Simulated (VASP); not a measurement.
# C3N4: single point with PBE

Crystal: C3N4.

```
C N
1.0
     3.36392    0.00000    0.00000
    -1.68196    2.91324    0.00000
     0.00000    0.00000    8.42553
C N
3 4
Direct
  0.50000 0.00000 0.00000
  0.00000 0.50000 0.00000
  0.50000 0.50000 0.00000
  0.00000 0.00000 0.42798
  0.00000 0.00000 0.57202
  0.33333 0.66667 0.50000
  0.66667 0.33333 0.50000
```

The cell was generated, and may not be a known phase.

```
Program                : VASP 6.6.1
Task                   : single point
Functional             : PBE
Potentials or basis    : VASP PAW PBE potentials, release 64 (C, N)
Cutoff                 : 520 eV
k mesh                 : 12 × 12 × 6
Occupations            : gaussian, width 0.1 eV
Spin                   : no spin polarisation
Dipole correction      : no
Further INCAR settings : ALGO = Normal; EDIFF = 1e-06; NBANDS = 25
```

* Pressure: 0.3 GPa
* Largest force: 0.431 eV/Å
* Band gap on the k mesh: zero (bands 16 and 17 overlap by 1.64 eV)

Forces in eV/Å, atoms in the order of the input:
```
C    0.000  0.000  0.000
C    0.000  0.000  0.000
C    0.000  0.000  0.000
N    0.000  0.000 -0.431
N    0.000  0.000  0.431
N    0.000  0.000  0.000
N    0.000  0.000  0.000
```

Stress tensor (GPa, compression positive):
```
0.09 0.00 0.00
0.00 0.09 0.00
0.00 0.00 0.85
```

Levels at points of the mesh, in eV from the Fermi level:
```csv
k point,band 12,band 13,band 14,band 15,band 16,band 17,band 18,band 19,band 20,band 21
"(0.00, 0.00, 0.00)",-4.42,-4.42,-4.39,-2.30,-2.30,-1.03,1.26,2.27,2.27,4.11
"(0.50, 0.00, 0.00)",-3.26,-2.46,-1.06,-0.50,-0.33,0.58,1.82,2.77,3.01,3.26
"(0.00, 0.00, 0.50)",-4.42,-4.42,-4.29,-2.30,-2.30,-1.03,1.26,2.27,2.27,4.11
"(0.50, 0.00, 0.50)",-3.31,-2.45,-1.06,-0.48,-0.34,0.58,1.83,2.77,3.01,3.26
```

Wall time 87 s on 1 thread of AMD EPYC 9R45 (Zen 5), with other jobs on the host, peak memory 0.23 GiB.

Caveat: the standard files for N, O and F lose accuracy on very short bonds; this functional lacks dispersion, which binds layers or chains, so the pressure and a relaxed spacing across them are unreliable.
